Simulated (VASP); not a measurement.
AlGa15AsP15:

```
CELL_PARAMETERS angstrom
10.90525 0.00000 0.00000
0.00000 10.90525 0.00000
0.00000 0.00000 10.90525
ATOMIC_POSITIONS crystal
Ga 0.99934 0.00103 0.00005
Ga 0.99675 0.99577 0.50019
Ga 0.99779 0.50325 0.99835
Ga 0.99676 0.49745 0.50421
Ga 0.50324 0.00137 0.99712
Ga 0.50051 0.50260 0.99906
Ga 0.50262 0.50271 0.50070
Ga 0.24854 0.25198 0.99917
Ga 0.24892 0.25228 0.50193
Ga 0.25187 0.75126 0.99941
Ga 0.24868 0.75006 0.49946
Ga 0.74995 0.24943 0.00267
Ga 0.74776 0.24654 0.49973
Ga 0.74762 0.74926 0.00325
Ga 0.75031 0.75009 0.50005
Ga 0.25021 0.00121 0.25074
Ga 0.25046 0.00157 0.74960
Ga 0.24846 0.50035 0.24930
Ga 0.24992 0.49802 0.75032
Ga 0.74954 0.00124 0.24931
Ga 0.75074 0.99939 0.74991
Ga 0.74924 0.50172 0.25015
Ga 0.74989 0.50072 0.74969
Ga 0.99756 0.24753 0.24765
Ga 0.99979 0.24836 0.75057
Ga 0.99835 0.75053 0.25033
Ga 0.00067 0.75004 0.75228
Ga 0.49659 0.25050 0.24895
Ga 0.49899 0.25093 0.75191
Ga 0.49715 0.75228 0.74603
Al 0.49852 0.99791 0.49786
Al 0.50013 0.75287 0.25011
P 0.12476 0.12332 0.12430
P 0.12600 0.12595 0.62411
P 0.12092 0.62566 0.12471
P 0.12342 0.62406 0.62567
P 0.62443 0.12755 0.12493
P 0.62545 0.12837 0.62478
P 0.62190 0.62610 0.12380
P 0.37219 0.37547 0.12332
P 0.37418 0.37260 0.62181
P 0.37721 0.87458 0.12314
P 0.37573 0.87561 0.62603
P 0.87539 0.37869 0.12697
P 0.87479 0.37273 0.62661
P 0.87339 0.87356 0.12621
P 0.87812 0.87396 0.62174
P 0.37903 0.12580 0.37222
P 0.37456 0.12477 0.87267
P 0.37353 0.62310 0.37330
P 0.37436 0.62265 0.87254
P 0.87025 0.12383 0.37450
P 0.87761 0.12664 0.87666
P 0.87376 0.62557 0.37617
P 0.87522 0.62285 0.87515
P 0.12422 0.37435 0.37477
P 0.12235 0.37586 0.87284
P 0.12646 0.87457 0.37563
P 0.12599 0.87717 0.87607
P 0.62523 0.37652 0.37603
P 0.62627 0.37413 0.87657
P 0.62388 0.87329 0.37360
As 0.62548 0.62333 0.62575
As 0.62501 0.87515 0.87702
```

```yaml
Program: VASP 6.6.1
Task: relaxation of volume and atoms at fixed shape
Functional: PBEsol
Potentials_or_basis: VASP PAW PBE potentials, release 64 (Ga_d, Al, P, As)
Cutoff: 500 eV
k_mesh: 1 × 1 × 1, shifted
Occupations: fermi-dirac, width 0.05 eV
Spin: no spin polarisation
```

At the start: pressure 0.2 GPa; volume 20.26 Å³/atom.

Problem. Where does the relaxation end?

Solution. Over 12 steps the energy falls by 8.9 meV/atom; space group P1 (No. 1, to 0.1 Å) before and after.

Step by step:
| step | energy change (eV) | largest force (eV/Å) | pressure (GPa) | volume (Å³) |
| --- | --- | --- | --- | --- |
| 1 | 0.0000 | 1.3191 | 0.15 | 1296.90 |
| 2 | -0.4788 | 0.3570 | -0.21 | 1300.48 |
| 3 | -0.4848 | 0.3358 | -0.24 | 1300.95 |
| 4 | -0.5321 | 0.1827 | 0.12 | 1295.26 |
| 5 | -0.5375 | 0.1483 | 0.28 | 1292.62 |
| 6 | -0.5560 | 0.1232 | -0.06 | 1297.86 |
| 7 | -0.5569 | 0.1215 | -0.15 | 1299.23 |
| 8 | -0.5645 | 0.0555 | -0.01 | 1297.10 |
| 9 | -0.5651 | 0.0578 | 0.04 | 1296.22 |
| 10 | -0.5679 | 0.0334 | 0.02 | 1296.69 |
| 11 | -0.5687 | 0.0378 | 0.00 | 1297.04 |
| 12 | -0.5701 | 0.0221 | -0.01 | 1297.09 |

Final structure:
```yaml
crystal:
  lattice:
    - [10.90579, 0.00000, 0.00000]
    - [0.00000, 10.90579, 0.00000]
    - [0.00000, 0.00000, 10.90579]
  atoms:
    - { symbol: Ga, position: [0.99997, 0.99963, 0.00030] }
    - { symbol: Ga, position: [0.00094, 0.00058, 0.49878] }
    - { symbol: Ga, position: [0.00091, 0.49985, 0.00050] }
    - { symbol: Ga, position: [0.99926, 0.49938, 0.50036] }
    - { symbol: Ga, position: [0.49666, 0.00518, 0.00291] }
    - { symbol: Ga, position: [0.49929, 0.49991, 0.99969] }
    - { symbol: Ga, position: [0.49598, 0.49636, 0.49598] }
    - { symbol: Ga, position: [0.24852, 0.25080, 0.99980] }
    - { symbol: Ga, position: [0.24905, 0.24988, 0.49954] }
    - { symbol: Ga, position: [0.24910, 0.75073, 0.00030] }
    - { symbol: Ga, position: [0.24803, 0.74945, 0.49977] }
    - { symbol: Ga, position: [0.75025, 0.25013, 0.00091] }
    - { symbol: Ga, position: [0.74937, 0.25015, 0.49927] }
    - { symbol: Ga, position: [0.75286, 0.74663, 0.00360] }
    - { symbol: Ga, position: [0.75379, 0.75351, 0.49713] }
    - { symbol: Ga, position: [0.24906, 0.00081, 0.25005] }
    - { symbol: Ga, position: [0.24872, 0.00099, 0.74990] }
    - { symbol: Ga, position: [0.24793, 0.50002, 0.24942] }
    - { symbol: Ga, position: [0.24896, 0.49923, 0.74955] }
    - { symbol: Ga, position: [0.74943, 0.00092, 0.24922] }
    - { symbol: Ga, position: [0.75392, 0.00380, 0.74678] }
    - { symbol: Ga, position: [0.74988, 0.49964, 0.25068] }
    - { symbol: Ga, position: [0.75310, 0.49634, 0.75360] }
    - { symbol: Ga, position: [0.99917, 0.24985, 0.25020] }
    - { symbol: Ga, position: [0.00057, 0.24949, 0.74997] }
    - { symbol: Ga, position: [0.00060, 0.75034, 0.25011] }
    - { symbol: Ga, position: [0.00039, 0.75002, 0.75032] }
    - { symbol: Ga, position: [0.49897, 0.25137, 0.24913] }
    - { symbol: Ga, position: [0.49997, 0.25055, 0.74993] }
    - { symbol: Ga, position: [0.49253, 0.75020, 0.74984] }
    - { symbol: Al, position: [0.49936, 0.00017, 0.49936] }
    - { symbol: Al, position: [0.49912, 0.74983, 0.24957] }
    - { symbol: P, position: [0.12409, 0.12526, 0.12494] }
    - { symbol: P, position: [0.12450, 0.12515, 0.62424] }
    - { symbol: P, position: [0.12448, 0.62549, 0.12477] }
    - { symbol: P, position: [0.12394, 0.62428, 0.62491] }
    - { symbol: P, position: [0.62446, 0.12688, 0.12586] }
    - { symbol: P, position: [0.62458, 0.12589, 0.62411] }
    - { symbol: P, position: [0.62457, 0.62328, 0.12573] }
    - { symbol: P, position: [0.37338, 0.37568, 0.12444] }
    - { symbol: P, position: [0.37354, 0.37386, 0.62456] }
    - { symbol: P, position: [0.37360, 0.87638, 0.12523] }
    - { symbol: P, position: [0.37163, 0.87587, 0.62386] }
    - { symbol: P, position: [0.87512, 0.37528, 0.12523] }
    - { symbol: P, position: [0.87522, 0.37311, 0.62487] }
    - { symbol: P, position: [0.87543, 0.87515, 0.12590] }
    - { symbol: P, position: [0.87759, 0.87609, 0.62401] }
    - { symbol: P, position: [0.37430, 0.12612, 0.37410] }
    - { symbol: P, position: [0.37308, 0.12686, 0.87445] }
    - { symbol: P, position: [0.37241, 0.62453, 0.37404] }
    - { symbol: P, position: [0.37209, 0.62394, 0.87568] }
    - { symbol: P, position: [0.87440, 0.12484, 0.37465] }
    - { symbol: P, position: [0.87598, 0.12583, 0.87568] }
    - { symbol: P, position: [0.87604, 0.62482, 0.37415] }
    - { symbol: P, position: [0.87674, 0.62411, 0.87592] }
    - { symbol: P, position: [0.12391, 0.37477, 0.37477] }
    - { symbol: P, position: [0.12418, 0.37497, 0.87455] }
    - { symbol: P, position: [0.12491, 0.87510, 0.37442] }
    - { symbol: P, position: [0.12462, 0.87530, 0.87491] }
    - { symbol: P, position: [0.62435, 0.37400, 0.37372] }
    - { symbol: P, position: [0.62454, 0.37378, 0.87627] }
    - { symbol: P, position: [0.62518, 0.87568, 0.37368] }
    - { symbol: As, position: [0.62464, 0.62387, 0.62393] }
    - { symbol: As, position: [0.62483, 0.87616, 0.87559] }
```

Caveat: the PAW data sets were made with another functional, which shifts forces and pressure a little.

Cost: the PBEsol cell relaxation behind this (64 atoms in its input) needed 22 min of wall time on 4 MPI ranks of Intel Xeon 6975P-C (Granite Rapids). Launch command: `mpirun -np 4 vasp_std > vasp.out`. The host was shared with other jobs.
